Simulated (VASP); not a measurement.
Runs of VASP 6.6.1 on PrSi. The structure is that of space group Fm-3m (No. 225), or close to it. The cells are those of the table. The cell was generated, and may not be a known phase.

| task | cell | k mesh | gap on the mesh (eV) | pressure (GPa) | relaxed volume (Å³/atom) |
| --- | --- | --- | --- | --- | --- |
| single point | a = 4.285 Å, angles 60.0°, 2 atoms | 6 × 6 × 6 | none | (a) | - |
| single point | a = 4.294 Å, angles 60.0°, 2 atoms | 16 × 16 × 16 | none | 0.1 | - |
| relaxation of cell and atoms | relaxed from a = 4.285 Å, angles 60.0°, 2 atoms | 16 × 16 × 16 | none | 0.0 | 28.07 |
| single point | a = 4.053 Å, angles 60.0°, 2 atoms | 6 × 6 × 6 | none | 14.7 | - |
| relaxation of cell and atoms | relaxed from a = 4.053 Å, angles 60.0°, 2 atoms | 6 × 6 × 6 | none | -0.1 | (b) |

Alike in all rows: level PBE; potentials or basis VASP PAW PBE potentials, release 64 (Pr_3, Si), 4f in core; no spin polarisation; cutoff (eV) 500; smearing gaussian 0.1 eV.

**Question.** Estimate the missing entries.

**Answer.** (a) 0.5; (b) 28.10.

Caveats: spin-orbit coupling is left out, which moves the levels of the heavy elements; the 4f electrons are frozen in the core, so they carry no moment and show no levels; an odd number of electrons without spin polarisation forces a metal; a magnetic or distorted state may lie lower; the cell stands under pressure (at least some runs); the volume moved by over 15 % at a fixed basis, so the end points are rough (at least some runs).

A k mesh can miss the band edges, and the runs leave out spin-orbit coupling on Pr.

A gap of «none» marks levels without a gap at the run's occupations.

Wall-clock times with 2 atoms in the input: PBE single point (3 runs), 4.7 to 29 s each; PBE cell relaxation (2 runs), 16 to 68 s each. They ran on one MPI rank of Intel Xeon 6975P-C (Granite Rapids). Launch command: `mpirun -np 1 vasp_std > vasp.out`. The times give a sense of scale, and aren't a controlled comparison. The hosts were shared, so the times are rough.
